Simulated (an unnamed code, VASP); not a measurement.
## MnO: VASP beside the unnamed code

File INCAR:

```
SYSTEM = MnO
PREC = Accurate ; ENCUT = 600
EDIFF = 1E-6 ; ISMEAR = 0
SIGMA = 0.1 ; LREAL = .False.
LASPH = .True. ; NELM = 150
ALGO = Normal ; ISIF = 3
LWAVE = .False. ; LCHARG = .False.
ISPIN = 2 ; MAGMOM = 4.47 0.26
LORBIT = 11 ; LMAXMIX = 4
GGA = PE ; IBRION = 2
NSW = 100 ; EDIFFG = -0.005
```

The input KPOINTS:

```
regular mesh
0
Gamma
  16 16 16
  0 0 0
```

Contents of POSCAR:

```
MnO
1.0
    0.0000000000      2.2230000000      2.2230000000
    2.2230000000      0.0000000000      2.2230000000
    2.2230000000      2.2230000000      0.0000000000
Mn O
1 1
Direct
    0.0000000000      0.0000000000      0.0000000000
    0.5000000000      0.5000000000      0.5000000000
```

Input for the unnamed code:

```yaml
crystal:
  lattice:
    - [0.0, 2.223, 2.223]
    - [2.223, 0.0, 2.223]
    - [2.223, 2.223, 0.0]
  atoms:
    - { symbol: Mn, position: [0.0, 0.0, 0.0], spin: 4.47 }
    - { symbol: O, position: [0.5, 0.5, 0.5], spin: 0.26 }
basis:
  ecutwfc: 420
kpoints:
  mp_grid: { grid: [16, 16, 16] }
hamiltonian:
  xc: pbe
scf:
  occupations: { method: gaussian, width: 0.1 }
output:
  forces: true
  stress: true
  eigenvalues: true
  populations: true
magnetization:
  spin_polarized: true
relax:
  adjacent_minimum: "off"
  f_tol: 0.005
  max_steps: 80
  cell: { stress_tol: 0.05 }
```

Alike in both runs: task relaxation of cell and atoms; functional PBE; k mesh 16 × 16 × 16; occupations gaussian, width 0.1 eV; collinear spin.

|  | VASP | unnamed code |
| --- | --- | --- |
| version | VASP 6.6.1 | unnamed code |
| potentials or method | VASP PAW PBE potentials, release 64 (Mn_pv, O) | scalar-relativistic, plane waves, PAW |
| plane-wave cutoff (eV) | 600 | 420 |
| valence electrons in the cell | 19 | 21 |

|  | VASP | unnamed code | unnamed code less VASP |
| --- | --- | --- | --- |
| gap on the k mesh at the Fermi level, each at its own relaxed structure (eV) | none | none | - |
| net moment per atom (μB) | 2.38 | 2.38 | 0.000 |
| size of the moment on the site where the two differ most (μB) | 4.33 | 4.04 | -0.286 |
| relaxed volume (Å³/atom) | 10.96 | 10.96 | +0.001 |
| relaxed length of the cell vector where the two differ most in proportion (Å) | 3.141 | 3.141 | +0.0001 |

Site moments also hang on the region over which each program counts them. A gap of «none» marks a metal or a gap that the smearing closes. VASP's potentials hold 19 valence electrons a cell and the unnamed code's 21, so a difference there can come from the potentials and not from the codes.

How long it took:

|  | VASP | unnamed code |
| --- | --- | --- |
| wall time | not given | 24 s |
| run on | 1 core | 1 thread |
| processor | Intel Xeon 8259CL | Arm Neoverse V2 |
| launch command | `mpirun -np 1 vasp_std > vasp.out` | `dft run input.yaml --threads 1 --pin off --max-ram 2560MiB --backend cpu --events-out ev --progress --plain --runs-dir out` |

Each time is that of a single run on a host shared with other jobs, which can slow it. The unnamed code's time covers its whole relaxation, of 4 steps. The unnamed code was a development build.
